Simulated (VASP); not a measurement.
Here is a VASP 6.6.1 calculation.

File POSCAR:

```
Ta4W
1.0
    2.8619809404      0.0000000000      0.0000000000
   -0.9539936468      2.6983015075      0.0000000000
    0.0000000000      0.0000000000     25.3472000000
W Ta
1 4
Direct
    0.0000000000      0.0000000000      0.3200279312
    0.5000000000      0.5000000000      0.4080308131
    0.0000000000      0.0000000000      0.5000000011
    0.5000000000      0.5000000000      0.5919691855
    0.0000000000      0.0000000000      0.6799720692
```

The input INCAR.step1:

```
ALGO = Normal
DIPOL = 0.5 0.5 0.500
EDIFF = 1E-5
ENCUT = 440
GGA = PE
GGA_COMPAT = F
IDIPOL = 3
ISMEAR = -1
LASPH = T
LCHARG = F
LDIPOL = T
LREAL = F
LWAVE = T
NBANDS = 37
NELM = 120
NELMDL = -8
PREC = Accurate
SIGMA = 0.05
```

File INCAR.step2:

```
ALGO = Normal
DIPOL = 0.5 0.5 0.500
EDIFF = 1E-6
ENCUT = 440
GGA_COMPAT = F
IDIPOL = 3
ISIF = 2
ISMEAR = -1
ISTART = 1
LASPH = T
LCHARG = F
LDIPOL = T
LMIXTAU = T
LREAL = F
LWAVE = F
METAGGA = R2SCAN
NBANDS = 37
NELM = 120
PREC = Accurate
SIGMA = 0.05
```

File KPOINTS:

```
k-points
0
Gamma
  12 12 1
```

Potentials or basis: VASP PAW PBE potentials, release 64 (W_sv, Ta_pv).

Run with:

```console
$ cat potpaw_PBE.64/W_sv/POTCAR potpaw_PBE.64/Ta_pv/POTCAR > POTCAR
$ cp INCAR.step1 INCAR
$ mpirun -np 1 vasp_std > vasp.out
$ cp INCAR.step2 INCAR
$ mpirun -np 1 vasp_std > vasp.out
```

Question: Predict the band gap on the k mesh.

Answer: Zero (bands 29 and 30 overlap by 1.96 eV).

Question: Predict the largest force.

Answer: 0.808 eV/Å.

Forces in eV/Å, atoms in the order of the input:
```
W    0.000  0.000  0.722
Ta   0.000  0.000 -0.808
Ta   0.000  0.000  0.070
Ta   0.000  0.000 -0.045
Ta   0.000  0.000  0.062
```

Caveat: the PAW data sets were made with another functional, which shifts forces and pressure a little; spin-orbit coupling is left out, which moves the levels of the heavy elements.

Time and hardware: the r2SCAN single point behind this (5 atoms in its input) took 38 min of wall time on one MPI rank of virtual AMD Turin. The host was shared, so the time is rough.
